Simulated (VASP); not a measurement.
# Mn (Im-3m) in VASP: notebook

Mn is run at these levels: r2SCAN; tasks: single point.

All numbers are computed with VASP 6.6.1; they aren't measurements. Logs are shortened: lines on timing, memory, paths and dates and some standing lists are left out, and cuts for length are marked.

### Step 1. The cell of the first run

Symmetry: Im-3m, No. 229, cubic system. The conventional cell has a = 2.723 Å, b = 2.723 Å, c = 2.723 Å, α = 90.00°, β = 90.00°, γ = 90.00°. Within 3.1 Å of Mn (site symmetry m-3m) lie 14 Mn at 2.36 to 2.72 Å.

This isn't the form of Mn at room conditions, which is a 58-atom cubic cell.

### Step 2. Single point, r2SCAN (10.10 Å³/atom)

POSCAR

```
Mn
1.0
   -1.3616337239      1.3616337239      1.3616337239
    1.3616337239     -1.3616337239      1.3616337239
    1.3616337239      1.3616337239     -1.3616337239
Mn
1
Direct
    0.0000000000      0.0000000000      0.0000000000
```

INCAR.step1

```
SYSTEM = Mn
ALGO = Normal ; EDIFF = 1E-4
ENCUT = 520 ; GGA = PE
ISMEAR = -1 ; LASPH = .TRUE.
LCHARG = .FALSE. ; LREAL = .FALSE.
LWAVE = .TRUE. ; NBANDS = 12
NELM = 100 ; PREC = Accurate
SIGMA = 0.1
```

INCAR.step2

```
SYSTEM = Mn
ALGO = Normal ; EDIFF = 1E-6
ENCUT = 520 ; ISIF = 2
ISMEAR = -1 ; ISTART = 1
LASPH = .TRUE. ; LCHARG = .FALSE.
LMIXTAU = .TRUE. ; LREAL = .FALSE.
LWAVE = .FALSE. ; METAGGA = R2SCAN
NBANDS = 12 ; NELM = 100
PREC = Accurate ; SIGMA = 0.1
```

KPOINTS

```
k-points
0
G
  18 18 18
  0 0 0
```

Potentials or basis: VASP PAW PBE potentials, release 64 (Mn_pv).

Run with:

```console
> cat potpaw_PBE.64/Mn_pv/POTCAR > POTCAR
> cp INCAR.step1 INCAR
> mpirun -np 1 vasp_std > vasp.out
> cp INCAR.step2 INCAR
> mpirun -np 1 vasp_std > vasp.out
```

OUTCAR:

```text
SYSTEM = Mn
   EDIFF = 1E-6
   ENCUT = 520
   ISIF = 2
   ISMEAR = -1
   ISTART = 1
   LASPH = .TRUE.
   LREAL = .FALSE.
   METAGGA = R2SCAN
   NELM = 100
   PREC = Accurate

 ion  position               nearest neighbor table
   1  0.000  0.000  0.000-

  LATTYP: Found a body centered cubic cell.
 ALAT       =     2.7232674478

  Lattice vectors:

 A1 = (  -1.3616337239,   1.3616337239,   1.3616337239)
 A2 = (   1.3616337239,  -1.3616337239,   1.3616337239)
 A3 = (   1.3616337239,   1.3616337239,  -1.3616337239)

Analysis of symmetry for initial positions (statically):
=====================================================================
 Subroutine PRICEL returns:
 Original cell was already a primitive cell.

 Routine SETGRP: Setting up the symmetry group for a
 body centered cubic supercell.

 Subroutine GETGRP returns: Found 48 space group operations
 (whereof 48 operations were pure point group operations)
 out of a pool of 48 trial point group operations.

The static configuration has the point symmetry O_h .

Analysis of symmetry for dynamics (positions and initial velocities):
=====================================================================
 Subroutine PRICEL returns:
 Original cell was already a primitive cell.

 Routine SETGRP: Setting up the symmetry group for a
 body centered cubic supercell.

 Subroutine GETGRP returns: Found 48 space group operations
 (whereof 48 operations were pure point group operations)
 out of a pool of 48 trial point group operations.

The dynamic configuration has the point symmetry O_h .

 Subroutine INISYM returns: Found 48 space group operations
 (whereof 48 operations are pure point group operations),
 and found     1 'primitive' translations

----------------------------------------------------------------------------------------

                                     Primitive cell

  volume of cell :      10.0981

  direct lattice vectors                    reciprocal lattice vectors
    -1.361633724  1.361633724  1.361633724     0.000000000  0.367205946  0.367205946
     1.361633724 -1.361633724  1.361633724     0.367205946  0.000000000  0.367205946
     1.361633724  1.361633724 -1.361633724     0.367205946  0.367205946  0.000000000

  length of vectors
     2.358418791  2.358418791  2.358418791     0.519307629  0.519307629  0.519307629

  position of ions in fractional coordinates (direct lattice)
     0.000000000  0.000000000  0.000000000

  ion indices of the primitive-cell ions
   primitive index   ion index
                 1           1
[... 80 lines left out ...]
   POTIM  = 0.5000    time-step for ionic-motion
   TEBEG  =    0.0;   TEEND  =   0.0 temperature during run
   PSTRESS=    0.0 pullay stress
   NELECT =      13.0000    total number of electrons
   NUPDOWN=      -1.0000    fix difference up-down
   EMIN   =  10.00;   EMAX   =-10.00  energy-range for DOS
   EFERMI =   0.00;   METHOD = LEGACY
   ISMEAR =    -1;   SIGMA  =   0.10  broadening in eV -4-tet -1-fermi 0-gaus
   EFERMI_NEDOS =   21; number of points for ismear=-14 and -15
   IALGO  =     38    algorithm
   IMIX   =      4    mixing-type and parameters
     AMIX     =   0.40;   BMIX     =  1.00
     AMIX_MAG =   1.60;   BMIX_MAG =  1.00
  volume/ion in A,a.u.               =      10.10        68.15
  Fermi-wavevector in a.u.,A,eV,Ry     =   1.780911  3.365435 43.152857  3.171645
  Thomas-Fermi vector in A             =   2.845608
   LORBIT       =      0    0 simple, 1 ext, 2 COOP (PROOUT), +10 PAW based schemes
   METAGGA = R2SCAN    functional components
   LHFCALC =     F    Hartree Fock is set to
   AEXX    =    0.0000 exact exchange contribution
   IVDW    =     0    specifies the selected vdW correction
   LEPSILON=     F    determine dielectric tensor
   LRPA    =     F    only Hartree local field effects (RPA)
 non-spin polarized calculation
  energy-cutoff  :      520.00
  volume of cell :       10.10
 maximum number of plane-waves:       281
 NGX is ok and might be reduce to    18
   NGX =  9   NGY =  9   NGZ =  9

 number of electron      12.9999990 magnetization

 Free energy of the ion-electron system (eV)
  ---------------------------------------------------
  ext. energy  EPLUGINS =         0.00000000
  ---------------------------------------------------
  free energy    TOTEN  =       -14.23652202 eV

  energy without entropy =      -14.17665882  energy(sigma->0) =      -14.20659042

 E-fermi :  11.7181     XC(G=0): -15.8452

 val. band max:       11.7178967563   @ k =  -0.3889   0.3889   0.3333
 cond. band min:      11.7271079267   @ k =  -0.3889   0.4444   0.3333
 fundamental gap:      0.0092111704
 Fermi energy:        11.7180711286

 k-point     1 :       0.0000    0.0000    0.0000
  band No.  band energies     occupation
      1     -38.1001      2.00000
      2     -38.1000      2.00000
      3     -38.1000      2.00000
      4       2.1751      2.00000
      5       9.8057      2.00000
      6       9.8059      2.00000
      7       9.8059      2.00000
      8      12.2412      0.01064
      9      12.2412      0.01064
     10      36.7363      0.00000
     11      36.7365      0.00000
     12      36.7365      0.00000
[... 331 lines left out ...]
 k-point    24 :       0.3889    0.1111   -0.0000
  band No.  band energies     occupation
      1     -39.0086      2.00000
      2     -38.4306      2.00000
      3     -38.1471      2.00000
      4       6.4130      2.00000
      5       8.2430      2.00000
      6      10.5921      1.99997
      7      12.0811      0.05167
      8      12.8255      0.00003
      9      14.8735      0.00000
     10      22.7144      0.00000
     11      29.7878      0.00000
     12      34.2202      0.00000

 [... further k-points ...]

------------------------ aborting loop because EDIFF is reached ----------------------------------------

  FORCE on cell =-STRESS in cart. coord.  units (eV):
  Direction    XX          YY          ZZ          XY          YZ          ZX
  --------------------------------------------------------------------------------------
  -------------------------------------------------------------------------------------
  Total        0.8732404      0.8732404      0.8732404      0.0000000      0.0000000     -0.0000000
  in kB      138.5490302    138.5490302    138.5490302      0.0000000      0.0000000     -0.0000000
  external PRESSURE =     138.5490302 kB  Pullay stress =       0.0000000 kB

 VOLUME and BASIS-vectors are now :
 -----------------------------------------------------------------------------
  energy-cutoff  :      520.00
  volume of cell :       10.10
      direct lattice vectors                 reciprocal lattice vectors
    -1.361633724  1.361633724  1.361633724     0.000000000  0.367205946  0.367205946
     1.361633724 -1.361633724  1.361633724     0.367205946  0.000000000  0.367205946
     1.361633724  1.361633724 -1.361633724     0.367205946  0.367205946  0.000000000

 POSITION                                       TOTAL-FORCE (eV/Angst)
 -----------------------------------------------------------------------------------
      0.00000      0.00000      0.00000         0.000000     -0.000000      0.000000
 -----------------------------------------------------------------------------------
    total drift:                                0.000000      0.000000      0.000000

  FREE ENERGIE OF THE ION-ELECTRON SYSTEM (eV)
  ---------------------------------------------------
  free  energy   TOTEN  =       -14.2365220214 eV

  energy  without entropy=      -14.1766588154  energy(sigma->0) =      -14.20659042
```

OUTCAR.step1:

```text
SYSTEM = Mn
   EDIFF = 1E-4
   ENCUT = 520
   GGA = PE
   ISMEAR = -1
   LASPH = .TRUE.
   LREAL = .FALSE.
[... 576 lines left out ...]
 -----------------------------------------------------------------------------------
      0.00000      0.00000      0.00000        -0.000000      0.000000     -0.000000
 -----------------------------------------------------------------------------------
    total drift:                                0.000000     -0.000000      0.000000

  FREE ENERGIE OF THE ION-ELECTRON SYSTEM (eV)
  ---------------------------------------------------
  free  energy   TOTEN  =        -8.8281340688 eV

  energy  without entropy=       -8.7605352917  energy(sigma->0) =       -8.79433468
```

OSZICAR.step1:

```text
N       E                     dE             d eps       ncg     rms          rms(c)
DAV:   1     0.775186612632E+02    0.77519E+02   -0.78148E+03  4796   0.143E+03
DAV:   2    -0.906773514454E+01   -0.86586E+02   -0.82940E+02  4788   0.315E+02
DAV:   3    -0.104073893362E+02   -0.13397E+01   -0.13338E+01  5096   0.459E+01
DAV:   4    -0.104148233747E+02   -0.74340E-02   -0.74337E-02  5100   0.332E+00
DAV:   5    -0.104149087447E+02   -0.85370E-04   -0.85371E-04  5060   0.353E-01    0.144E+01
DAV:   6    -0.886983302381E+01    0.15451E+01   -0.38974E+00  4780   0.403E+01    0.142E+00
DAV:   7    -0.883959458060E+01    0.30238E-01   -0.91594E-02  4948   0.549E+00    0.916E-01
DAV:   8    -0.882828726067E+01    0.11307E-01   -0.30836E-03  5240   0.938E-01    0.162E-01
DAV:   9    -0.882814125732E+01    0.14600E-03   -0.84567E-04  4832   0.526E-01    0.310E-02
DAV:  10    -0.882813406876E+01    0.71886E-05   -0.78174E-06  2436   0.383E-02
   1 F= -.88281341E+01 E0= -.87943347E+01  d E =-.675988E-01
```

It took 1.9 min on 1 thread of Intel Xeon 8259CL, shared host; peak memory 0.14 GiB.

What came out:

* Free energy: -14.2365 eV
* Pressure: 13.9 GPa
* Band gap on the k mesh: zero (an odd number of electrons rules out a gap without spin polarisation)

Levels at points of the mesh, in eV from the Fermi level:
```csv
k point,band 4,band 5,band 6,band 7,band 8,band 9
"(0.00, 0.00, 0.00)",-9.54,-1.91,-1.91,-1.91,0.52,0.52
"(0.50, 0.00, 0.00)",-5.65,-3.57,0.44,0.55,0.87,2.05
"(0.50, 0.50, 0.50)",-5.42,-5.42,1.64,1.64,1.64,11.51
```

Caveat: the cell stands under pressure; the PAW data sets were made with another functional, which shifts forces and pressure a little; the run has no spin polarisation.

### Step 3. Single point, r2SCAN (10.52 Å³/atom)

This run uses another cell than the first one, of 10.52 Å³/atom.

POSCAR

```
Mn
1.0
   -1.3802885588      1.3802885588      1.3802885588
    1.3802885588     -1.3802885588      1.3802885588
    1.3802885588      1.3802885588     -1.3802885588
Mn
1
Direct
    0.0000000000      0.0000000000      0.0000000000
```

INCAR.step1

```
  PREC = Accurate
  ENCUT = 520
  ISMEAR = -1
  SIGMA = 0.1
  LREAL = F
  LASPH = T
  NELM = 100
  NBANDS = 12
  GGA = PE
  ALGO = Normal
  EDIFF = 1E-4
  LWAVE = T
  LCHARG = F
```

INCAR.step2

```
  PREC = Accurate
  ENCUT = 520
  EDIFF = 1E-7
  ISMEAR = -1
  SIGMA = 0.1
  LREAL = F
  LASPH = T
  NELM = 100
  ALGO = Normal
  ISIF = 2
  LWAVE = F
  LCHARG = T
  METAGGA = R2SCAN
  LMIXTAU = T
  LELF = T
  LVHAR = T
  NBANDS = 12
  ISTART = 1
```

KPOINTS

```
regular mesh
0
Gamma
  18 18 18
```

Potentials or basis: VASP PAW PBE potentials, release 64 (Mn_pv).

Run with:

```console
> cat potpaw_PBE.64/Mn_pv/POTCAR > POTCAR
> cp INCAR.step1 INCAR
> mpirun -np 1 vasp_std > vasp.out
> cp INCAR.step2 INCAR
> mpirun -np 1 vasp_std > vasp.out
```

Run time: 2.1 min. Hardware: 1 thread of Intel Xeon 8259CL, shared host; peak memory 0.14 GiB.

Results (log left out):

| Quantity | Value |
| --- | --- |
| Free energy | -14.2549 eV |
| Pressure | 0.4 GPa |
| Band gap on the k mesh | zero (an odd number of electrons rules out a gap without spin polarisation) |

Levels at points of the mesh, in eV from the Fermi level:
```csv
k point,band 4,band 5,band 6,band 7,band 8,band 9
"(0.00, 0.00, 0.00)",-9.34,-1.82,-1.82,-1.82,0.51,0.51
"(0.50, 0.00, 0.00)",-5.38,-3.38,0.42,0.49,0.83,1.91
"(0.50, 0.50, 0.50)",-5.10,-5.10,1.53,1.53,1.53,11.14
```

Caveat: the PAW data sets were made with another functional, which shifts forces and pressure a little; the run has no spin polarisation.

### Step 4. Single point, r2SCAN (10.94 Å³/atom)

This run uses another cell than the first one, of 10.94 Å³/atom.

POSCAR

```
Mn
1.0
   -1.3984523333      1.3984523333      1.3984523333
    1.3984523333     -1.3984523333      1.3984523333
    1.3984523333      1.3984523333     -1.3984523333
Mn
1
Direct
    0.0000000000      0.0000000000      0.0000000000
```

INCAR.step1

```
SYSTEM = Mn
ALGO = Normal
EDIFF = 1E-4
ENCUT = 520
GGA = PE
ISMEAR = -1
LASPH = .TRUE.
LCHARG = .FALSE.
LREAL = .FALSE.
LWAVE = .TRUE.
NBANDS = 12
NELM = 60
PREC = Accurate
SIGMA = 0.1
```

INCAR.step2

```
SYSTEM = Mn
ALGO = Normal
EDIFF = 1E-7
ENCUT = 520
ISIF = 2
ISMEAR = -1
ISTART = 1
LASPH = .TRUE.
LCHARG = .FALSE.
LMIXTAU = .TRUE.
LREAL = .FALSE.
LWAVE = .FALSE.
METAGGA = R2SCAN
NBANDS = 12
NELM = 60
PREC = Accurate
SIGMA = 0.1
```

KPOINTS

```
k-points
0
G
  18 18 18
  0 0 0
```

Run with:

```console
> cat potpaw_PBE.64/Mn_pv/POTCAR > POTCAR
> cp INCAR.step1 INCAR
> mpirun -np 1 vasp_std > vasp.out
> cp INCAR.step2 INCAR
> mpirun -np 1 vasp_std > vasp.out
```

Wall time 2.3 min (1 thread of Intel Xeon 8259CL, shared host); peak memory 0.14 GiB.

The run converged. Its results:

| Property | Result |
| --- | --- |
| Free energy | -14.2412 eV |
| Pressure | -10.6 GPa |
| Band gap on the k mesh | zero (an odd number of electrons rules out a gap without spin polarisation) |

Levels at points of the mesh, in eV from the Fermi level:
| k point | band 4 | band 5 | band 6 | band 7 | band 8 | band 9 |
| --- | --- | --- | --- | --- | --- | --- |
| (0.00, 0.00, 0.00) | -9.14 | -1.73 | -1.73 | -1.73 | 0.50 | 0.50 |
| (0.50, 0.00, 0.00) | -5.14 | -3.21 | 0.40 | 0.44 | 0.80 | 1.79 |
| (0.50, 0.50, 0.50) | -4.82 | -4.82 | 1.44 | 1.44 | 1.44 | 10.80 |

Caveat: the cell stands under tension; the PAW data sets were made with another functional, which shifts forces and pressure a little; the run has no spin polarisation. Spin polarisation is off, so any magnetic state and its effect on volume and gap are missing.

### Step 5. Single point, r2SCAN (11.36 Å³/atom)

This run uses another cell than the first one, of 11.36 Å³/atom.

POSCAR

```
Mn
1.0
   -1.4161561410      1.4161561410      1.4161561410
    1.4161561410     -1.4161561410      1.4161561410
    1.4161561410      1.4161561410     -1.4161561410
Mn
1
Direct
    0.0000000000      0.0000000000      0.0000000000
```

INCAR.step1

```
PREC = Accurate ; ENCUT = 520
ISMEAR = -1 ; SIGMA = 0.1
LREAL = F ; LASPH = T
NELM = 100 ; NBANDS = 12
GGA = PE ; ALGO = Normal
EDIFF = 1E-4 ; LWAVE = T
LCHARG = F
```

INCAR.step2

```
PREC = Accurate ; ENCUT = 520
EDIFF = 1E-6 ; ISMEAR = -1
SIGMA = 0.1 ; LREAL = F
LASPH = T ; NELM = 100
ALGO = Normal ; ISIF = 2
LWAVE = F ; LCHARG = F
METAGGA = R2SCAN ; LMIXTAU = T
NBANDS = 12 ; ISTART = 1
```

KPOINTS

```
Automatic mesh
0
Gamma
  18 18 18
```

Run with:

```console
> cat potpaw_PBE.64/Mn_pv/POTCAR > POTCAR
> cp INCAR.step1 INCAR
> mpirun -np 1 vasp_std > vasp.out
> cp INCAR.step2 INCAR
> mpirun -np 1 vasp_std > vasp.out
```

Wall time 1.9 min (1 thread of Intel Xeon 8259CL, shared host); peak memory 0.14 GiB.

It converged, with:

```yaml
Free_energy: -14.2013 eV
Pressure: -19.6 GPa
Band_gap_on_the_k_mesh: zero (an odd number of electrons rules out a gap without spin polarisation)
```

Levels at points of the mesh, in eV from the Fermi level:
| k point | band 4 | band 5 | band 6 | band 7 | band 8 | band 9 |
| --- | --- | --- | --- | --- | --- | --- |
| (0.00, 0.00, 0.00) | -8.94 | -1.65 | -1.65 | -1.65 | 0.49 | 0.49 |
| (0.50, 0.00, 0.00) | -4.92 | -3.05 | 0.38 | 0.40 | 0.76 | 1.69 |
| (0.50, 0.50, 0.50) | -4.55 | -4.55 | 1.35 | 1.35 | 1.35 | 10.49 |

Caveat: the cell stands under tension; the PAW data sets were made with another functional, which shifts forces and pressure a little; the run has no spin polarisation.

(Continued in part 2 of 2.)
